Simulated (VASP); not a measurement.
## Mg: relaxation of cell and atoms with LDA

The system is Mg.

```xyz
2
Lattice="3.2093 0.0000 0.0000 -1.6046 2.7793 0.0000 0.0000 0.0000 5.2103" Properties=species:S:1:pos:R:3 pbc="T T T"
Mg    0.0000    1.8529    1.3026
Mg    1.6047    0.9264    3.9077
```

```yaml
Program: VASP 6.6.1
Task: relaxation of cell and atoms
Functional: LDA
Potentials_or_basis: VASP PAW LDA potentials, release 64 (Mg_sv)
Cutoff: 840 eV
k_mesh: 7 × 7 × 4
Occupations: fermi-dirac, width 0.05 eV
Spin: no spin polarisation
Dipole_correction: no
Further_INCAR_settings: ALGO = Normal; EDIFF = 1e-07; IBRION = 2; EDIFFG = -0.02; NSW = 60; ISIF = 3
```

```
Relaxed volume                        : 21.76 Å³/atom
Relaxed cell                          : a = 3.089 Å, b = 3.089 Å, c = 5.268 Å, α = 90.00°, β = 90.00°, γ = 120.00°
Space group after relaxing (to 0.1 Å) : P6_3/mmc (No. 194)
Energy gained by relaxing             : 19.3 meV/atom
Ionic steps                           : 9
Pressure after relaxing               : -0.1 GPa
Band gap on the k mesh                : zero (bands 10 and 11 overlap by 2.46 eV)
```

Step by step:
```tsv
step	energy change (eV)	largest force (eV/Å)	pressure (GPa)	volume (Å³)
1	0.0000	0.0000	-2.62	46.47
2	-0.0333	0.0000	-0.60	43.96
3	-0.0357	0.0000	0.16	43.17
4	-0.0357	0.0000	0.23	43.10
5	-0.0370	0.0000	0.11	43.23
6	-0.0383	0.0000	-0.18	43.62
7	-0.0385	0.0000	-0.06	43.47
8	-0.0386	0.0000	-0.12	43.52
9	-0.0386	0.0000	-0.11	43.53
```

Final structure:
```
CELL_PARAMETERS angstrom
3.08871 0.00000 0.00000
-1.54436 2.67490 0.00000
0.00000 0.00000 5.26840
ATOMIC_POSITIONS crystal
Mg 0.33333 0.66667 0.25000
Mg 0.66667 0.33333 0.75000
```

Levels at points of the mesh, in eV from the Fermi level:
| k point | band 8 | band 9 | band 10 | band 11 | band 12 | band 13 |
| --- | --- | --- | --- | --- | --- | --- |
| (0.00, 0.00, 0.00) | -42.59 | -7.15 | -1.98 | -1.74 | 11.60 | 11.74 |
| (0.00, 0.00, 0.50) | -42.59 | -5.80 | -5.80 | 4.42 | 4.42 | 12.43 |

Run time: 2.3 min on 1 thread of Intel(R) Xeon(R) Platinum 8259CL CPU @ 2.50GHz (Skylake/Cascade Lake) (shared host), peak memory 0.17 GiB.

LDA usually gives volumes a few per cent too small. Zero-point motion and thermal expansion aren't in these numbers.
